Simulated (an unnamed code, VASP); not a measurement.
## Si8N: VASP beside the unnamed code

```
CELL_PARAMETERS angstrom
4.65798 2.68929 1.85981
-4.65798 2.68929 1.85981
0.00000 -5.37858 1.85981
ATOMIC_POSITIONS crystal
Si 0.02306 0.72142 0.52535
Si 0.97694 0.27858 0.47465
Si 0.71550 0.71550 0.71550
Si 0.27858 0.47465 0.97694
Si 0.47465 0.97694 0.27858
Si 0.72142 0.52535 0.02306
Si 0.28450 0.28450 0.28450
Si 0.52535 0.02306 0.72142
N 0.92142 0.52535 0.22306
```

Alike in both runs: task single point; functional LDA; k mesh 6 × 6 × 6; occupations gaussian, width 0.15 eV; no spin polarisation.

|  | VASP | unnamed code |
| --- | --- | --- |
| version | VASP 6.6.1 | unnamed code |
| potentials or method | VASP PAW LDA potentials, release 64 (Si, N) | scalar-relativistic, plane waves, PAW |
| plane-wave cutoff (eV) | 520 | 420 |
| valence electrons in the cell | 37 | 37 |

```tsv
	VASP	unnamed code	unnamed code less VASP
gap on the k mesh at the Fermi level (eV)	none	none	-
pressure (GPa)	26.5	26.8	+0.32
traceless stress, the component that is largest in VASP (GPa)	-22.64	-22.90	-0.258
rms of the force components (eV/Å)	7.800	7.946	+0.1464
```

The unnamed code warns that its potentials were made for another functional, while VASP's fit it. LDA's correlation is that of Perdew and Zunger in VASP and of Perdew and Wang (1992) in the unnamed code. Atom by atom the forces differ by 0.153 eV/Å (rms over components). A gap of «none» marks a metal or a gap that the smearing closes.

Cost of the runs:

- unnamed code: 14 s of wall time on 4 threads of an Arm Neoverse V2, started by `dft run input.yaml --threads 4 --pin off --max-ram 8192MiB --backend cpu --events-out ev --progress --plain --runs-dir out`.

Each run was timed once on a shared host, so it is rough. A time includes anything else that the run computed. The unnamed code was a development build.
